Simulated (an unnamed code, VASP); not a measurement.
Sn in VASP and in the unnamed code

```xyz
3
Lattice="5.7210 0.0000 0.0000 0.0000 5.7210 0.0000 0.0000 0.0000 2.6726" Properties=species:S:1:pos:R:3 pbc="T T T"
Sn    0.0000    0.0000    0.0000
Sn    0.0000    2.8605    0.0000
Sn    2.8605    0.0000    0.0000
```

Alike in both runs: task relaxation of cell and atoms; functional PBE; k mesh 4 × 4 × 6; occupations gaussian, width 0.1 eV; no spin polarisation.

|  | VASP | unnamed code |
| --- | --- | --- |
| version | VASP 6.6.1 | unnamed code |
| potentials or method | VASP PAW PBE potentials, release 64 (Sn_d), cutoff 600 eV | scalar-relativistic, plane waves, PAW |
| valence electrons in the cell | 42 | 42 |

```tsv
	VASP	unnamed code	unnamed code less VASP
gap on the k mesh at the Fermi level, each at its own relaxed structure (eV)	none	none	-
relaxed volume (Å³/atom)	35.77	35.54	-0.230
relaxed cell length with the largest relative difference (Å)	5.930	5.912	-0.0177
```

A gap of «none» marks a metal or a gap that the smearing closes.

The k mesh is coarse, so the values compare programs but aren't converged. Noted on VASP's run: the volume moved by over 15 %.

How long it took:

|  | VASP | unnamed code |
| --- | --- | --- |
| wall time | not given | 58 s |
| run on | 1 core | 1 thread |
| processor | Intel Xeon 6975P-C (Granite Rapids) | Intel Xeon at 2.5 GHz (Skylake/Cascade Lake) |
| launch command | `mpirun -np 1 vasp_std > vasp.out` | `dft run input.yaml --threads 1 --pin off --max-ram 2560MiB --backend cpu --events-out ev --progress --plain --runs-dir out` |

Each time is that of a single run on a host shared with other jobs, which can slow it. The unnamed code's time covers its whole relaxation, of 6 steps. The unnamed code was a development build. These times show the scale of the cost.
